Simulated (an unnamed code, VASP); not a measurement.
# YPd3 in VASP and in the unnamed code

```
Y Pd
1.0
     4.06800    0.00000    0.00000
     0.00000    4.06800    0.00000
     0.00000    0.00000    4.06800
Y Pd
1 3
Direct
  0.99305 0.98996 0.97447
  0.99750 0.46098 0.49182
  0.51836 0.96355 0.52275
  0.49631 0.53006 0.00073
```

Alike in both runs: task single point; functional LDA; k mesh 4 × 4 × 4; occupations fermi-dirac, width 0.02 eV; no spin polarisation.

```csv
,VASP,unnamed code
version,VASP 6.6.1,unnamed code
potentials or method,"VASP PAW LDA potentials, release 64 (Y_sv, Pd), cutoff 520 eV","plane waves, PAW"
valence electrons in the cell,41,65
```

|  | VASP | unnamed code | unnamed code less VASP |
| --- | --- | --- | --- |
| pressure (GPa) | -2.3 | -2.6 | -0.31 |
| traceless stress, the component that is largest in VASP (GPa) | -1.97 | -1.97 | +0.006 |
| rms of the force components (eV/Å) | 0.693 | 0.684 | -0.0084 |

LDA's correlation is that of Perdew and Zunger in VASP and of Perdew and Wang (1992) in the unnamed code. Atom by atom the forces differ by 0.009 eV/Å (rms over components). VASP's potentials hold 41 valence electrons a cell and the unnamed code's 65, so a difference there can come from the potentials and not from the codes. The unnamed code's warnings: stress scf threshold loose.

The k mesh is coarse, so the values compare programs but aren't converged.
